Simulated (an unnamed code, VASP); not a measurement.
## HgTe in VASP and in the unnamed code

POSCAR

```
HgTe
1.0
    0.0000000000      3.3259388563      3.3259388563
    3.3259388563      0.0000000000      3.3259388563
    3.3259388563      3.3259388563      0.0000000000
Hg Te
1 1
Direct
    0.0000000000      0.0000000000      0.0000000000
    0.2500000000      0.2500000000      0.2500000000
```

INCAR.step1

```
PREC = Accurate
ENCUT = 520
ISMEAR = 0
SIGMA = 0.05
LREAL = False
LASPH = True
NELM = 100
NBANDS = 16
GGA = PE
ALGO = Normal
EDIFF = 1E-4
LWAVE = True
LCHARG = False
```

Contents of INCAR.step2:

```
PREC = Accurate
ENCUT = 520
EDIFF = 1E-7
ISMEAR = 0
SIGMA = 0.05
LREAL = False
LASPH = True
NELM = 100
ALGO = Normal
ISIF = 2
LWAVE = False
LCHARG = False
METAGGA = R2SCAN
LMIXTAU = True
NBANDS = 16
ISTART = 1
```

File KPOINTS:

```
regular mesh
0
Gamma
  10 10 10
```

Input for the unnamed code:

```yaml
crystal:
  lattice:
    - [0.0, 3.3259388563, 3.3259388563]
    - [3.3259388563, 0.0, 3.3259388563]
    - [3.3259388563, 3.3259388563, 0.0]
  atoms:
    - { symbol: Hg, position: [0.0, 0.0, 0.0] }
    - { symbol: Te, position: [0.25, 0.25, 0.25] }
basis:
  ecutwfc: 500
  ecutrho_ratio: 4
kpoints:
  mp_grid: { grid: [10, 10, 10] }
hamiltonian:
  xc: r2scan
scf:
  occupations: { method: gaussian, width: 0.05 }
output:
  forces: true
  stress: true
  eigenvalues: true
```

Alike in both runs: task single point; functional r2SCAN; k mesh 10 × 10 × 10; occupations gaussian, width 0.05 eV; no spin polarisation.

|  | VASP | unnamed code |
| --- | --- | --- |
| version | VASP 6.6.1 | unnamed code |
| potentials or method | VASP PAW PBE potentials, release 64 (Hg, Te) | scalar-relativistic, plane waves, PAW |
| plane-wave cutoff (eV) | 520 | 500 |
| valence electrons in the cell | 18 | 36 |

```tsv
	VASP	unnamed code	unnamed code less VASP
gap on the k mesh at the Fermi level (eV)	none	none	-
pressure (GPa)	-1.3	-1.3	-0.05
```

VASP's potentials were made for PBE, not for r2SCAN. A gap of «none» marks a metal or a gap that the smearing closes. VASP's potentials hold 18 valence electrons a cell and the unnamed code's 36, so a difference there can come from the potentials and not from the codes.

Spin-orbit coupling is off throughout.

Time and hardware:

|  | VASP | unnamed code |
| --- | --- | --- |
| wall time | not given | 7.3 s |
| run on | 1 core | 2 threads |
| processor | Intel Xeon Platinum 8488C (Sapphire Rapids) | Arm Neoverse V2 |
| launch command | `mpirun -np 1 vasp_std > vasp.out` | `dft run input.yaml --threads 2 --pin off --max-ram 2662MiB --backend cpu --events-out ev --progress --plain --runs-dir out` |

Each time is that of a single run on a host shared with other jobs, which can slow it. A run may also have computed things that aren't shown. The unnamed code was a development build. These times show the scale of the cost.
